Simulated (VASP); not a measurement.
# K (Im-3m) in VASP: relaxation of cell and atoms with PBEsol

Aim: the relaxation of cell and atoms of K with PBEsol.

Program: VASP 6.6.1. These are calculated values, not measurements. Logs are shortened: lines on timing, memory, paths and dates and some standing lists are left out, and cuts for length are marked.

## 1. The cell of the first run

The structure is cubic, space group Im-3m (No. 229). Conventional cell: a = 5.225 Å, b = 5.225 Å, c = 5.225 Å, α = 90.00°, β = 90.00°, γ = 90.00°.

## 2. Relaxation of cell and atoms, PBEsol

File INCAR:

```
PREC = Accurate ; ENCUT = 600
EDIFF = 1E-6 ; ISMEAR = -1
SIGMA = 0.1 ; LREAL = F
LASPH = T ; NELM = 80
ALGO = Normal ; ISIF = 3
LWAVE = F ; LCHARG = F
GGA = PS ; IBRION = 2
NSW = 100 ; EDIFFG = -0.002
```

File KPOINTS:

```
regular mesh
0
Gamma
  14 14 14
```

File POSCAR:

```
K
1.0
   -2.6125000000      2.6125000000      2.6125000000
    2.6125000000     -2.6125000000      2.6125000000
    2.6125000000      2.6125000000     -2.6125000000
K
1
Direct
    0.0000000000      0.0000000000      0.0000000000
```

Potentials or basis: VASP PAW PBE potentials, release 64 (K_sv).

Command:

```sh
> cat potpaw_PBE.64/K_sv/POTCAR > POTCAR
> mpirun -np 1 vasp_std > vasp.out
```

OUTCAR:

```text
PREC = Accurate
   ENCUT = 600
   EDIFF = 1E-6
   ISMEAR = -1
   LREAL = F
   LASPH = T
   NELM = 80
   ISIF = 3
   GGA = PS
   IBRION = 2
   NSW = 100
   EDIFFG = -0.002

 ion  position               nearest neighbor table
   1  0.000  0.000  0.000-

  LATTYP: Found a body centered cubic cell.
 ALAT       =     5.2250000000

  Lattice vectors:

 A1 = (  -2.6125000000,   2.6125000000,   2.6125000000)
 A2 = (   2.6125000000,  -2.6125000000,   2.6125000000)
 A3 = (   2.6125000000,   2.6125000000,  -2.6125000000)

Analysis of symmetry for initial positions (statically):
=====================================================================
 Subroutine PRICEL returns:
 Original cell was already a primitive cell.

 Routine SETGRP: Setting up the symmetry group for a
 body centered cubic supercell.

 Subroutine GETGRP returns: Found 48 space group operations
 (whereof 48 operations were pure point group operations)
 out of a pool of 48 trial point group operations.

The static configuration has the point symmetry O_h .

Analysis of symmetry for dynamics (positions and initial velocities):
=====================================================================
 Subroutine PRICEL returns:
 Original cell was already a primitive cell.

 Routine SETGRP: Setting up the symmetry group for a
 body centered cubic supercell.

 Subroutine GETGRP returns: Found 48 space group operations
 (whereof 48 operations were pure point group operations)
 out of a pool of 48 trial point group operations.

The dynamic configuration has the point symmetry O_h .

 Subroutine INISYM returns: Found 48 space group operations
 (whereof 48 operations are pure point group operations),
 and found     1 'primitive' translations

----------------------------------------------------------------------------------------

                                     Primitive cell

  volume of cell :      71.3229

  direct lattice vectors                    reciprocal lattice vectors
    -2.612500000  2.612500000  2.612500000     0.000000000  0.191387560  0.191387560
     2.612500000 -2.612500000  2.612500000     0.191387560  0.000000000  0.191387560
     2.612500000  2.612500000 -2.612500000     0.191387560  0.191387560  0.000000000

  length of vectors
     4.524982735  4.524982735  4.524982735     0.270662883  0.270662883  0.270662883

  position of ions in fractional coordinates (direct lattice)
     0.000000000  0.000000000  0.000000000

  ion indices of the primitive-cell ions
   primitive index   ion index
                 1           1

----------------------------------------------------------------------------------------

 KPOINTS: regular mesh

Automatic generation of k-mesh.
 Grid dimensions read from file:
 generate k-points for:   14   14   14

 Generating k-lattice:

  Cartesian coordinates                     Fractional coordinates (reciprocal lattice)
     0.000000000  0.013670540  0.013670540     0.071428571  0.000000000  0.000000000
     0.013670540  0.000000000  0.013670540     0.000000000  0.071428571  0.000000000
     0.013670540  0.013670540  0.000000000     0.000000000  0.000000000  0.071428571

  Length of vectors
     0.019333063  0.019333063  0.019333063

  Shift w.r.t. Gamma in fractional coordinates (k-lattice)
     0.000000000  0.000000000  0.000000000

 Subroutine IBZKPT returns following result:
 ===========================================

 Found    104 irreducible k-points:

 Following reciprocal coordinates:
            Coordinates               Weight
  0.000000  0.000000  0.000000      1.000000
  0.071429  0.000000  0.000000     12.000000
  0.142857  0.000000  0.000000     12.000000
  0.214286  0.000000  0.000000     12.000000
  0.285714  0.000000  0.000000     12.000000
  0.357143  0.000000  0.000000     12.000000
[... 16 lines left out ...]
  0.285714  0.285714  0.000000     24.000000
  0.357143  0.285714  0.000000     24.000000
 [... further k-points ...]
   k-points           NKPTS =    104   k-points in BZ     NKDIM =    104   number of bands    NBANDS=      8
   number of dos      NEDOS =    301   number of ions     NIONS =      1
   total plane-waves  NPLWV =  46656
   dimension x,y,z NGX =    36 NGY =   36 NGZ =   36
   dimension x,y,z NGXF=    72 NGYF=   72 NGZF=   72
   ions per type =               1
   NGX,Y,Z   is equivalent  to a cutoff of  13.23, 13.23, 13.23 a.u.
   NGXF,Y,Z  is equivalent  to a cutoff of  26.45, 26.45, 26.45 a.u.
 SYSTEM =  unknown system
   PREC   = accura    normal or accurate (medium, high low for compatibility)
   ISTART =      0    job   : 0-new  1-cont  2-samecut
   ICHARG =      2    charge: 1-file 2-atom 10-const
   ISPIN  =      1    spin polarized calculation?
   LNONCOLLINEAR =      F non collinear calculations
   LSORBIT =      F    spin-orbit coupling
   LASPH  =      T    aspherical Exc in radial PAW
   ENCUT  =  600.0 eV  44.10 Ry    6.64 a.u.   9.04  9.04  9.04*2*pi/ulx,y,z
   NELM   =     80;   NELMIN=  2; NELMDL= -5     # of ELM steps
   EDIFF  = 0.1E-05   stopping-criterion for ELM
   LREAL  =      F    real-space projection
   EDIFFG = -.2E-02   stopping-criterion for IOM
   NSW    =    100    number of steps for IOM
   IBRION =      2    ionic relax: 0-MD 1-quasi-New 2-CG
   NFREE  =      1    steps in history (QN), initial steepest desc. (CG)
   ISIF   =      3    stress and relaxation
   ISYM   =      2    0-nonsym 1-usesym 2-fastsym
   POTIM  = 0.5000    time-step for ionic-motion
   TEBEG  =    0.0;   TEEND  =   0.0 temperature during run
   PSTRESS=    0.0 pullay stress
   NELECT =       9.0000    total number of electrons
   NUPDOWN=      -1.0000    fix difference up-down
   EMIN   =  10.00;   EMAX   =-10.00  energy-range for DOS
   EFERMI =   0.00;   METHOD = LEGACY
   ISMEAR =    -1;   SIGMA  =   0.10  broadening in eV -4-tet -1-fermi 0-gaus
   EFERMI_NEDOS =   21; number of points for ismear=-14 and -15
   IALGO  =     38    algorithm
   IMIX   =      4    mixing-type and parameters
     AMIX     =   0.40;   BMIX     =  1.00
     AMIX_MAG =   1.60;   BMIX_MAG =  1.00
  volume/ion in A,a.u.               =      71.32       481.31
  Fermi-wavevector in a.u.,A,eV,Ry     =   0.821131  1.551714  9.173822  0.674257
  Thomas-Fermi vector in A             =   1.932236
   LORBIT       =      0    0 simple, 1 ext, 2 COOP (PROOUT), +10 PAW based schemes
   GGA     = PS    functional components
   LHFCALC =     F    Hartree Fock is set to
   AEXX    =    0.0000 exact exchange contribution
   IVDW    =     0    specifies the selected vdW correction
   LEPSILON=     F    determine dielectric tensor
   LRPA    =     F    only Hartree local field effects (RPA)
 conjugate gradient relaxation of ions
 non-spin polarized calculation
  energy-cutoff  :      600.00
  volume of cell :       71.32
 maximum number of plane-waves:      2412
   NGX = 19   NGY = 19   NGZ = 19

--------------------------------------- Ionic step        1  -------------------------------------------

 number of electron       9.0000000 magnetization

 Free energy of the ion-electron system (eV)
  ---------------------------------------------------
  ext. energy  EPLUGINS =         0.00000000
  ---------------------------------------------------
  free energy    TOTEN  =        -1.14605053 eV

  energy without entropy =       -1.12084478  energy(sigma->0) =       -1.13344765

------------------------ aborting loop because EDIFF is reached ----------------------------------------

  FORCE on cell =-STRESS in cart. coord.  units (eV):
  Direction    XX          YY          ZZ          XY          YZ          ZX
  --------------------------------------------------------------------------------------
  -------------------------------------------------------------------------------------
  Total       -0.0040065     -0.0040065     -0.0040065      0.0000000      0.0000000     -0.0000000
  in kB       -0.0900009     -0.0900009     -0.0900009      0.0000000      0.0000000     -0.0000000
  external PRESSURE =      -0.0900009 kB  Pullay stress =       0.0000000 kB
[... 55 lines left out ...]
  energy  without entropy=       -1.1208521641  energy(sigma->0) =       -1.13345230

--------------------------------------- Ionic step        3  -------------------------------------------

 number of electron       9.0000000 magnetization

 Free energy of the ion-electron system (eV)
  ---------------------------------------------------
  ext. energy  EPLUGINS =         0.00000000
  ---------------------------------------------------
  free energy    TOTEN  =        -1.14605792 eV

  energy without entropy =       -1.12087672  energy(sigma->0) =       -1.13346732

 E-fermi :  -0.0961     XC(G=0):  -5.7793

 val. band max:       -0.1181378208   @ k =   0.2857   0.2143  -0.0000
 cond. band min:      -0.0750451207   @ k =   0.3571   0.0714   0.0714
 fundamental gap:      0.0430927001
 Fermi energy:        -0.0960848169

 k-point     1 :       0.0000    0.0000    0.0000
  band No.  band energies     occupation
      1     -32.0676      2.00000
      2     -15.5753      2.00000
      3     -15.5753      2.00000
      4     -15.5753      2.00000
      5      -2.3014      2.00000
      6       4.2324      0.00000
      7       4.2324      0.00000
      8       4.2324      0.00000
[... 243 lines left out ...]
 k-point    24 :       0.3571    0.2857    0.0000
  band No.  band energies     occupation
      1     -32.0621      2.00000
      2     -15.6340      2.00000
      3     -15.6222      2.00000
      4     -15.5847      2.00000
      5       0.9771      0.00004
      6       1.0585      0.00002
      7       1.7458      0.00000
      8       4.5569      0.00000

 [... further k-points ...]

------------------------ aborting loop because EDIFF is reached ----------------------------------------

  FORCE on cell =-STRESS in cart. coord.  units (eV):
  Direction    XX          YY          ZZ          XY          YZ          ZX
  --------------------------------------------------------------------------------------
  -------------------------------------------------------------------------------------
  Total       -0.0008099     -0.0008099     -0.0008099      0.0000000      0.0000000     -0.0000000
  in kB       -0.0182357     -0.0182357     -0.0182357      0.0000000      0.0000000     -0.0000000
  external PRESSURE =      -0.0182357 kB  Pullay stress =       0.0000000 kB
[... 16 lines left out ...]
  FREE ENERGIE OF THE ION-ELECTRON SYSTEM (eV)
  ---------------------------------------------------
  free  energy   TOTEN  =        -1.1460579200 eV

  energy  without entropy=       -1.1208767174  energy(sigma->0) =       -1.13346732

 reached required accuracy - stopping structural energy minimisation
```

Wall time 1.8 min (1 thread of Intel Xeon Platinum 8375C at 2.90GHz (Ice Lake), shared host); peak memory 0.25 GiB.

Results:

```
Free energy                           : -1.1461 eV
Relaxed volume                        : 71.16 Å³/atom
Relaxed cell                          : a = 4.521 Å, b = 4.521 Å, c = 4.521 Å, α = 109.47°, β = 109.47°, γ = 109.47°
Space group after relaxing (to 0.1 Å) : Im-3m (No. 229)
Energy gained by relaxing             : 0.0 meV/atom
Ionic steps                           : 3
Pressure after relaxing               : 0.0 GPa
Band gap on the k mesh                : zero (an odd number of electrons rules out a gap without spin polarisation)
```

Final structure:
```
CELL_PARAMETERS angstrom
-2.61048 2.61048 2.61048
2.61048 -2.61048 2.61048
2.61048 2.61048 -2.61048
ATOMIC_POSITIONS crystal
K 0.00000 0.00000 0.00000
```

Levels at points of the mesh, in eV from the Fermi level:
| k point | band 1 | band 2 | band 3 | band 4 | band 5 | band 6 | band 7 | band 8 |
| --- | --- | --- | --- | --- | --- | --- | --- | --- |
| (0.00, 0.00, 0.00) | -31.97 | -15.48 | -15.48 | -15.48 | -2.21 | 4.33 | 4.33 | 4.33 |
| (0.50, 0.00, 0.00) | -31.97 | -15.56 | -15.51 | -15.48 | 0.44 | 0.70 | 3.17 | 4.95 |
| (0.50, 0.50, 0.50) | -31.96 | -15.53 | -15.53 | -15.53 | 1.66 | 1.66 | 3.56 | 3.56 |

Caveat: the PAW data sets were made with another functional, which shifts forces and pressure a little.

The gap in the log of VASP goes by the Fermi energy; the results here count the filled bands.